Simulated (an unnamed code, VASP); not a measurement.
# Two plane-wave programs on C

INCAR

```
SYSTEM = C
ALGO = Normal
EDIFF = 1E-6
ENCUT = 1300
GGA = CA
GGA_COMPAT = .FALSE.
ISIF = 2
ISMEAR = 0
LASPH = .TRUE.
LCHARG = .TRUE.
LELF = .TRUE.
LREAL = .FALSE.
LVHAR = .TRUE.
LWAVE = .FALSE.
NBANDS = 26
NELM = 120
PREC = Accurate
SIGMA = 0.05
```

Contents of KPOINTS:

```
k-points
0
G
  12 12 4
  0 0 0
```

File POSCAR:

```
C
1.0
    2.4606208111      0.0000000000      0.0000000000
   -1.2303104055      2.1309601315      0.0000000000
    0.0000000000      0.0000000000      8.4056584863
C
8
Direct
    0.0000000000      0.0000000000      0.0870930396
    0.0000000000      0.0000000000      0.5870930396
    0.0000000000      0.0000000000      0.4129069604
    0.0000000000      0.0000000000      0.9129069604
    0.3333333333      0.6666666667      0.1600876728
    0.6666666667      0.3333333333      0.6600876728
    0.3333333333      0.6666666667      0.3399123272
    0.6666666667      0.3333333333      0.8399123272
```

Input for the unnamed code:

```yaml
crystal:
  lattice:
    - [2.4606208111, 0.0, 0.0]
    - [-1.2303104055, 2.1309601315, 0.0]
    - [0.0, 0.0, 8.4056584863]
  atoms:
    - { symbol: C, position: [0.0, 0.0, 0.0870930396] }
    - { symbol: C, position: [0.0, 0.0, 0.5870930396] }
    - { symbol: C, position: [0.0, 0.0, 0.4129069604] }
    - { symbol: C, position: [0.0, 0.0, 0.9129069604] }
    - { symbol: C, position: [0.3333333333, 0.6666666667, 0.1600876728] }
    - { symbol: C, position: [0.6666666667, 0.3333333333, 0.6600876728] }
    - { symbol: C, position: [0.3333333333, 0.6666666667, 0.3399123272] }
    - { symbol: C, position: [0.6666666667, 0.3333333333, 0.8399123272] }
basis:
  ecutwfc: 520.0
kpoints:
  mp_grid: { grid: [12, 12, 4] }
hamiltonian:
  xc: lda
  pseudopotentials: { kind: paw, paw: { folder: soft_1 } }
scf:
  occupations: { method: gaussian, width: 0.05 }
output:
  forces: true
  stress: true
  eigenvalues: true
  write_density: true
  write_potential: true
  elf: true
  volumetric_format: npy
```

Change from the starting cell: mode 21 frozen in at -0.048 Å, strain +e along z and -e/2 along x and y +0.0233.

Alike in both runs: task single point; functional LDA; k mesh 12 × 12 × 4; occupations gaussian, width 0.05 eV; no spin polarisation.

|  | VASP | unnamed code |
| --- | --- | --- |
| version | VASP 6.6.1 | unnamed code |
| potentials or method | VASP PAW LDA potentials, release 64 (C_h) | scalar-relativistic, plane waves, PAW |
| plane-wave cutoff (eV) | 1300 | 520 |
| valence electrons in the cell | 32 | 32 |

The unnamed code gave:

```
gap on the k mesh at the Fermi level (eV)                     : 3.16
least direct gap on the mesh (eV)                             : 4.24
pressure (GPa)                                                : 0.4
traceless stress, the component that is largest in VASP (GPa) : -26.03
rms of the force components (eV/Å)                            : 1.998
```

What did VASP give for the same quantities?

gap on the k mesh at the Fermi level (eV): 3.15; least direct gap on the mesh (eV): 4.24; pressure (GPa): 1.4; traceless stress, the component that is largest in VASP (GPa): -25.89; rms of the force components (eV/Å): 2.000.

The unnamed code warns that its potentials were made for another functional, while VASP's fit it. LDA's correlation is that of Perdew and Zunger in VASP and of Perdew and Wang (1992) in the unnamed code. Atom by atom the forces differ by 0.002 eV/Å (rms over components).

How long it took:

|  | unnamed code | VASP |
| --- | --- | --- |
| wall time | 5.9 s | not given |
| run on | 2 threads | 1 core |
| processor | Arm Neoverse N1 | Intel Xeon 6975P-C (Granite Rapids) |
| launch command | `dft run input.yaml --threads 2 --pin off --max-ram 4096MiB --backend cpu --events-out ev --progress --plain --runs-dir out` | `mpirun -np 1 vasp_std > vasp.out` |

Each time is that of a single run on a shared host, so it is rough. A time includes anything else that the run computed. The unnamed code was a development build.
